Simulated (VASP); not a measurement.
# Pd (Pm-3m) in VASP: a series of runs

Runs on Pd. Level: PBE. Tasks: electric field gradients.

Everything below comes from runs of VASP 6.6.1. Logs are shortened: lines on timing, memory, paths and dates and some standing lists are left out, and cuts for length are marked.

## Step 1: The cell of the first run

Symmetry: Pm-3m, No. 221, cubic system. The conventional cell has a = 2.578 Å, b = 2.578 Å, c = 2.578 Å, α = 90.00°, β = 90.00°, γ = 90.00°. Pd (site symmetry m-3m) has 6 Pd at 2.58 Å within 3.4 Å.

## Step 2: Electric field gradients, PBE (volume scaled by 0.96)

File INCAR:

```
SYSTEM = Pd
ALGO     = Normal         ! electronic algorithm
EDIFF    = 1E-8           ! SCF threshold, eV
ENCUT    = 520            ! plane-wave cutoff, eV
GGA      = PE             ! functional
ISIF     = 2              ! what is computed and relaxed
ISMEAR   = -1             ! smearing method
LASPH    = .True.         ! aspherical terms in the spheres
LCHARG   = .False.        ! write CHGCAR
LEFG     = .True.       
LREAL    = .False.        ! projectors in reciprocal space
LWAVE    = .False.        ! write WAVECAR
NBANDS   = 11             ! bands
NELM     = 100            ! most SCF steps
PREC     = Accurate       ! precision mode
SIGMA    = 0.03           ! smearing width, eV
```

File KPOINTS:

```
k-points
0
Gamma
  13 13 13
  0 0 0
```

File POSCAR:

```
Pd
1.0
    2.5776070080      0.0000000000      0.0000000000
    0.0000000000      2.5776070080      0.0000000000
    0.0000000000      0.0000000000      2.5776070080
Pd
1
Direct
    0.0000000000      0.0000000000      0.0000000000
```

Potentials or basis: VASP PAW PBE potentials, release 64 (Pd).

On the command line:

```
$ cat potpaw_PBE.64/Pd/POTCAR > POTCAR
$ mpirun -np 1 vasp_std > vasp.out
```

OUTCAR:

```text
SYSTEM = Pd
   EDIFF = 1E-8
   ENCUT = 520
   GGA = PE
   ISIF = 2
   ISMEAR = -1
   LASPH = .True.
   LREAL = .False.
   NELM = 100
   PREC = Accurate

 ion  position               nearest neighbor table
   1  0.000  0.000  0.000-

  LATTYP: Found a simple cubic cell.
 ALAT       =     2.5776070080

  Lattice vectors:

 A1 = (   2.5776070080,   0.0000000000,   0.0000000000)
 A2 = (   0.0000000000,   2.5776070080,   0.0000000000)
 A3 = (   0.0000000000,   0.0000000000,   2.5776070080)

Analysis of symmetry for initial positions (statically):
=====================================================================
 Subroutine PRICEL returns:
 Original cell was already a primitive cell.

 Routine SETGRP: Setting up the symmetry group for a
 simple cubic supercell.

 Subroutine GETGRP returns: Found 48 space group operations
 (whereof 48 operations were pure point group operations)
 out of a pool of 48 trial point group operations.

The static configuration has the point symmetry O_h .

Analysis of symmetry for dynamics (positions and initial velocities):
=====================================================================
 Subroutine PRICEL returns:
 Original cell was already a primitive cell.

 Routine SETGRP: Setting up the symmetry group for a
 simple cubic supercell.

 Subroutine GETGRP returns: Found 48 space group operations
 (whereof 48 operations were pure point group operations)
 out of a pool of 48 trial point group operations.

The dynamic configuration has the point symmetry O_h .

 Subroutine INISYM returns: Found 48 space group operations
 (whereof 48 operations are pure point group operations),
 and found     1 'primitive' translations

----------------------------------------------------------------------------------------

                                     Primitive cell

  volume of cell :      17.1258

  direct lattice vectors                    reciprocal lattice vectors
     2.577607008  0.000000000  0.000000000     0.387956735  0.000000000  0.000000000
     0.000000000  2.577607008  0.000000000     0.000000000  0.387956735  0.000000000
     0.000000000  0.000000000  2.577607008     0.000000000  0.000000000  0.387956735

  length of vectors
     2.577607008  2.577607008  2.577607008     0.387956735  0.387956735  0.387956735

  position of ions in fractional coordinates (direct lattice)
     0.000000000  0.000000000  0.000000000

  ion indices of the primitive-cell ions
   primitive index   ion index
                 1           1

----------------------------------------------------------------------------------------

 KPOINTS: k-points

Automatic generation of k-mesh.
 Grid dimensions read from file:
 generate k-points for:   13   13   13

 Generating k-lattice:

  Cartesian coordinates                     Fractional coordinates (reciprocal lattice)
     0.029842826  0.000000000  0.000000000     0.076923077  0.000000000  0.000000000
     0.000000000  0.029842826  0.000000000     0.000000000  0.076923077  0.000000000
     0.000000000  0.000000000  0.029842826     0.000000000  0.000000000  0.076923077

  Length of vectors
     0.029842826  0.029842826  0.029842826

  Shift w.r.t. Gamma in fractional coordinates (k-lattice)
     0.000000000  0.000000000  0.000000000

 Subroutine IBZKPT returns following result:
 ===========================================

 Found     84 irreducible k-points:

 Following reciprocal coordinates:
            Coordinates               Weight
  0.000000  0.000000  0.000000      1.000000
  0.076923  0.000000  0.000000      6.000000
  0.153846  0.000000  0.000000      6.000000
  0.230769  0.000000  0.000000      6.000000
  0.307692  0.000000  0.000000      6.000000
  0.384615  0.000000  0.000000      6.000000
[... 16 lines left out ...]
  0.307692  0.307692  0.000000     12.000000
  0.384615  0.307692  0.000000     24.000000
 [... further k-points ...]
   k-points           NKPTS =     84   k-points in BZ     NKDIM =     84   number of bands    NBANDS=     11
   number of dos      NEDOS =    301   number of ions     NIONS =      1
   total plane-waves  NPLWV =   8000
   dimension x,y,z NGX =    20 NGY =   20 NGZ =   20
   dimension x,y,z NGXF=    40 NGYF=   40 NGZF=   40
   ions per type =               1
   NGX,Y,Z   is equivalent  to a cutoff of  12.90, 12.90, 12.90 a.u.
   NGXF,Y,Z  is equivalent  to a cutoff of  25.80, 25.80, 25.80 a.u.
 SYSTEM =  Pd
   PREC   = accura    normal or accurate (medium, high low for compatibility)
   ISTART =      0    job   : 0-new  1-cont  2-samecut
   ICHARG =      2    charge: 1-file 2-atom 10-const
   ISPIN  =      1    spin polarized calculation?
   LNONCOLLINEAR =      F non collinear calculations
   LSORBIT =      F    spin-orbit coupling
   LASPH  =      T    aspherical Exc in radial PAW
   ENCUT  =  520.0 eV  38.22 Ry    6.18 a.u.   4.79  4.79  4.79*2*pi/ulx,y,z
   NELM   =    100;   NELMIN=  2; NELMDL= -5     # of ELM steps
   EDIFF  = 0.1E-07   stopping-criterion for ELM
   LREAL  =      F    real-space projection
   EDIFFG = 0.1E-06   stopping-criterion for IOM
   NSW    =      0    number of steps for IOM
   IBRION =     -1    ionic relax: 0-MD 1-quasi-New 2-CG
   NFREE  =      0    steps in history (QN), initial steepest desc. (CG)
   ISIF   =      2    stress and relaxation
   ISYM   =      2    0-nonsym 1-usesym 2-fastsym
   POTIM  = 0.5000    time-step for ionic-motion
   TEBEG  =    0.0;   TEEND  =   0.0 temperature during run
   PSTRESS=    0.0 pullay stress
   NELECT =      10.0000    total number of electrons
   NUPDOWN=      -1.0000    fix difference up-down
   EMIN   =  10.00;   EMAX   =-10.00  energy-range for DOS
   EFERMI =   0.00;   METHOD = LEGACY
   ISMEAR =    -1;   SIGMA  =   0.03  broadening in eV -4-tet -1-fermi 0-gaus
   EFERMI_NEDOS =   21; number of points for ismear=-14 and -15
   IALGO  =     38    algorithm
   IMIX   =      4    mixing-type and parameters
     AMIX     =   0.40;   BMIX     =  1.00
     AMIX_MAG =   1.60;   BMIX_MAG =  1.00
  volume/ion in A,a.u.               =      17.13       115.57
  Fermi-wavevector in a.u.,A,eV,Ry     =   1.368332  2.585772 25.474627  1.872332
  Thomas-Fermi vector in A             =   2.494305
   LORBIT       =      0    0 simple, 1 ext, 2 COOP (PROOUT), +10 PAW based schemes
   GGA     = PE    functional components
   LHFCALC =     F    Hartree Fock is set to
   AEXX    =    0.0000 exact exchange contribution
   IVDW    =     0    specifies the selected vdW correction
   LEPSILON=     F    determine dielectric tensor
   LRPA    =     F    only Hartree local field effects (RPA)
 non-spin polarized calculation
  energy-cutoff  :      520.00
  volume of cell :       17.13
 maximum number of plane-waves:       468
 NGX is ok and might be reduce to    20
   NGX =  9   NGY =  9   NGZ =  9

 number of electron      10.0000002 magnetization

 Free energy of the ion-electron system (eV)
  ---------------------------------------------------
  ext. energy  EPLUGINS =         0.00000000
  ---------------------------------------------------
  free energy    TOTEN  =        -4.70700810 eV

  energy without entropy =       -4.70283495  energy(sigma->0) =       -4.70492152

 E-fermi :   7.7410     XC(G=0): -12.1417

 val. band max:        7.7220393975   @ k =   0.3846   0.0769   0.0769
 cond. band min:       7.7505233015   @ k =   0.0000   0.0000   0.0000
 fundamental gap:      0.0284839039
 Fermi energy:         7.7410429990

 k-point     1 :       0.0000    0.0000    0.0000
  band No.  band energies     occupation
      1       1.5494      2.00000
      2       2.9991      2.00000
      3       2.9991      2.00000
      4       7.7505      0.84330
      5       7.7505      0.84330
      6       7.7505      0.84329
      7      24.4741      0.00000
      8      24.4741      0.00000
      9      24.4741      0.00000
     10      31.0004      0.00000
     11      31.0096      0.00000

 k-point     2 :       0.0769    0.0000    0.0000
  band No.  band energies     occupation
      1       1.7056      2.00000
      2       3.0260      2.00000
      3       3.1280      2.00000
      4       7.6423      1.92817
      5       7.6423      1.92817
      6       7.7592      0.70676
      7      23.2613      0.00000
      8      24.7364      0.00000
      9      24.7364      0.00000
     10      30.5799      0.00000
     11      31.0673      0.00000
[... 295 lines left out ...]
 k-point    24 :       0.3846    0.3077    0.0000
  band No.  band energies     occupation
      1       3.6308      2.00000
      2       3.9012      2.00000
      3       6.4923      2.00000
      4       6.5287      2.00000
      5       6.8339      2.00000
      6       9.4226      0.00000
      7      15.5472      0.00000
      8      20.7851      0.00000
      9      25.2602      0.00000
     10      30.1905      0.00000
     11      32.5085      0.00000

 [... further k-points ...]

------------------------ aborting loop because EDIFF is reached ----------------------------------------

  FORCE on cell =-STRESS in cart. coord.  units (eV):
  Direction    XX          YY          ZZ          XY          YZ          ZX
  --------------------------------------------------------------------------------------
  -------------------------------------------------------------------------------------
  Total        0.5496510      0.5496510      0.5496510     -0.0000000      0.0000000      0.0000000
  in kB       51.4218263     51.4218263     51.4218263     -0.0000000      0.0000000      0.0000000
  external PRESSURE =      51.4218263 kB  Pullay stress =       0.0000000 kB

 VOLUME and BASIS-vectors are now :
 -----------------------------------------------------------------------------
  energy-cutoff  :      520.00
  volume of cell :       17.13
      direct lattice vectors                 reciprocal lattice vectors
     2.577607008  0.000000000  0.000000000     0.387956735  0.000000000  0.000000000
     0.000000000  2.577607008  0.000000000     0.000000000  0.387956735  0.000000000
     0.000000000  0.000000000  2.577607008     0.000000000  0.000000000  0.387956735

 POSITION                                       TOTAL-FORCE (eV/Angst)
 -----------------------------------------------------------------------------------
      0.00000      0.00000      0.00000         0.000000      0.000000      0.000000
 -----------------------------------------------------------------------------------
    total drift:                                0.000000      0.000000      0.000000

  FREE ENERGIE OF THE ION-ELECTRON SYSTEM (eV)
  ---------------------------------------------------
  free  energy   TOTEN  =        -4.7070080958 eV

  energy  without entropy=       -4.7028349534  energy(sigma->0) =       -4.70492152

 Electric field gradients (V/A^2)
---------------------------------------------------------------------
 ion       V_xx      V_yy      V_zz      V_xy      V_xz      V_yz
---------------------------------------------------------------------
   1       0.000     0.000    -0.000    -0.000    -0.000    -0.000
---------------------------------------------------------------------

 Electric field gradients after diagonalization (V/A^2)
 (convention: |V_zz| > |V_xx| > |V_yy|)
----------------------------------------------------------------------
 ion       V_xx      V_yy      V_zz     asymmetry (V_yy - V_xx)/ V_zz
----------------------------------------------------------------------
   1       0.000     0.000    -0.000       0.033
----------------------------------------------------------------------

           NMR quadrupolar parameters

 Cq : quadrupolar parameter    Cq=e*Q*V_zz/h
 eta: asymmetry parameters     (V_yy - V_xx)/ V_zz
 Q  : nuclear electric quadrupole moment in mb (millibarn)
----------------------------------------------------------------------
 ion       Cq(MHz)       eta       Q (mb)
----------------------------------------------------------------------
   1      -0.000       0.033       1.000
----------------------------------------------------------------------
```

Wall time 19 s (1 thread of Intel Xeon 8259CL, shared host); peak memory 0.13 GiB.

Results:

```yaml
Free_energy: -4.7070 eV
Pressure: 5.1 GPa
Band_gap_on_the_k_mesh: zero (band 5 reaches 8.89 eV, above the bottom of band 6 at 7.11 eV)
```

Caveat: without QUAD_EFG the Cq values of the log hold for a quadrupole moment of 1 mb, not for the nuclei.

## Step 3: Electric field gradients, PBE (volume scaled by 0.98)

File INCAR:

```
  ALGO = Normal
  EDIFF = 1E-8
  ENCUT = 520
  GGA = PE
  ISIF = 2
  ISMEAR = -1
  LASPH = True
  LCHARG = False
  LEFG = True
  LREAL = False
  LWAVE = False
  NBANDS = 11
  NELM = 60
  PREC = Accurate
  SIGMA = 0.03
```

File KPOINTS:

```
k-points
0
Gamma
  13 13 13
```

File POSCAR:

```
Pd
1.0
    2.5953841698      0.0000000000      0.0000000000
    0.0000000000      2.5953841698      0.0000000000
    0.0000000000      0.0000000000      2.5953841698
Pd
1
Direct
    0.0000000000      0.0000000000      0.0000000000
```

Potentials or basis: VASP PAW PBE potentials, release 64 (Pd).

On the command line:

```
$ cat potpaw_PBE.64/Pd/POTCAR > POTCAR
$ mpirun -np 1 vasp_std > vasp.out
```

OUTCAR:

```text
EDIFF = 1E-8
   ENCUT = 520
   GGA = PE
   ISIF = 2
   ISMEAR = -1
   LASPH = True
   LREAL = False
   NELM = 60
   PREC = Accurate

 ion  position               nearest neighbor table
   1  0.000  0.000  0.000-

  LATTYP: Found a simple cubic cell.
 ALAT       =     2.5953841698

  Lattice vectors:

 A1 = (   2.5953841698,   0.0000000000,   0.0000000000)
 A2 = (   0.0000000000,   2.5953841698,   0.0000000000)
 A3 = (   0.0000000000,   0.0000000000,   2.5953841698)

Analysis of symmetry for initial positions (statically):
=====================================================================
 Subroutine PRICEL returns:
 Original cell was already a primitive cell.

 Routine SETGRP: Setting up the symmetry group for a
 simple cubic supercell.

 Subroutine GETGRP returns: Found 48 space group operations
 (whereof 48 operations were pure point group operations)
 out of a pool of 48 trial point group operations.

The static configuration has the point symmetry O_h .

Analysis of symmetry for dynamics (positions and initial velocities):
=====================================================================
 Subroutine PRICEL returns:
 Original cell was already a primitive cell.

 Routine SETGRP: Setting up the symmetry group for a
 simple cubic supercell.

 Subroutine GETGRP returns: Found 48 space group operations
 (whereof 48 operations were pure point group operations)
 out of a pool of 48 trial point group operations.

The dynamic configuration has the point symmetry O_h .

[... 156 lines left out ...]
      4       7.4461      0.89923
      5       7.4461      0.89923
      6       7.4461      0.89922
      7      24.0259      0.00000
      8      24.0259      0.00000
      9      24.0259      0.00000
     10      30.4318      0.00000
     11      30.4403      0.00000
[... 309 lines left out ...]
 k-point    24 :       0.3846    0.3077    0.0000
  band No.  band energies     occupation
      1       3.4660      2.00000
      2       3.7143      2.00000
      3       6.2319      2.00000
      4       6.2664      2.00000
      5       6.5617      2.00000
      6       9.1212      0.00000
      7      15.1537      0.00000
      8      20.3149      0.00000
      9      24.7587      0.00000
     10      29.7099      0.00000
     11      31.9623      0.00000

 [... further k-points ...]

------------------------ aborting loop because EDIFF is reached ----------------------------------------

  FORCE on cell =-STRESS in cart. coord.  units (eV):
  Direction    XX          YY          ZZ          XY          YZ          ZX
  --------------------------------------------------------------------------------------
  -------------------------------------------------------------------------------------
  Total        0.2420378      0.2420378      0.2420378      0.0000000      0.0000000      0.0000000
  in kB       22.1813938     22.1813938     22.1813938      0.0000000      0.0000000      0.0000000
  external PRESSURE =      22.1813938 kB  Pullay stress =       0.0000000 kB

 VOLUME and BASIS-vectors are now :
 -----------------------------------------------------------------------------
  energy-cutoff  :      520.00
  volume of cell :       17.48
      direct lattice vectors                 reciprocal lattice vectors
     2.595384170  0.000000000  0.000000000     0.385299414  0.000000000  0.000000000
     0.000000000  2.595384170  0.000000000     0.000000000  0.385299414  0.000000000
     0.000000000  0.000000000  2.595384170     0.000000000  0.000000000  0.385299414

 POSITION                                       TOTAL-FORCE (eV/Angst)
 -----------------------------------------------------------------------------------
      0.00000      0.00000      0.00000         0.000000      0.000000      0.000000
 -----------------------------------------------------------------------------------
    total drift:                                0.000000      0.000000      0.000000

  FREE ENERGIE OF THE ION-ELECTRON SYSTEM (eV)
  ---------------------------------------------------
  free  energy   TOTEN  =        -4.7152871405 eV

  energy  without entropy=       -4.7109149498  energy(sigma->0) =       -4.71310105

 Electric field gradients (V/A^2)
---------------------------------------------------------------------
 ion       V_xx      V_yy      V_zz      V_xy      V_xz      V_yz
---------------------------------------------------------------------
   1      -0.000    -0.000    -0.000     0.000     0.000    -0.000
---------------------------------------------------------------------

 Electric field gradients after diagonalization (V/A^2)
 (convention: |V_zz| > |V_xx| > |V_yy|)
----------------------------------------------------------------------
 ion       V_xx      V_yy      V_zz     asymmetry (V_yy - V_xx)/ V_zz
----------------------------------------------------------------------
   1      -0.000    -0.000    -0.000      -0.528
----------------------------------------------------------------------

           NMR quadrupolar parameters

 Cq : quadrupolar parameter    Cq=e*Q*V_zz/h
 eta: asymmetry parameters     (V_yy - V_xx)/ V_zz
 Q  : nuclear electric quadrupole moment in mb (millibarn)
----------------------------------------------------------------------
 ion       Cq(MHz)       eta       Q (mb)
----------------------------------------------------------------------
   1      -0.000      -0.528       1.000
----------------------------------------------------------------------
```

It took 20 s on 1 thread of Intel Xeon 8259CL, shared host; peak memory 0.13 GiB.

What came out:

- Free energy: -4.7153 eV
- Pressure: 2.2 GPa
- Band gap on the k mesh: zero (band 5 reaches 8.55 eV, above the bottom of band 6 at 6.83 eV)

Levels at points of the mesh, in eV from the Fermi level:
```
           k point  band 1  band 2  band 3  band 4  band 5  band 6  band 7  band 8  band 9  band 10
(0.00, 0.00, 0.00)   -6.05   -4.60   -4.60    0.01    0.01    0.01   16.59   16.59   16.59    22.99
```

Caveat: without QUAD_EFG the Cq values of the log hold for a quadrupole moment of 1 mb, not for the nuclei.
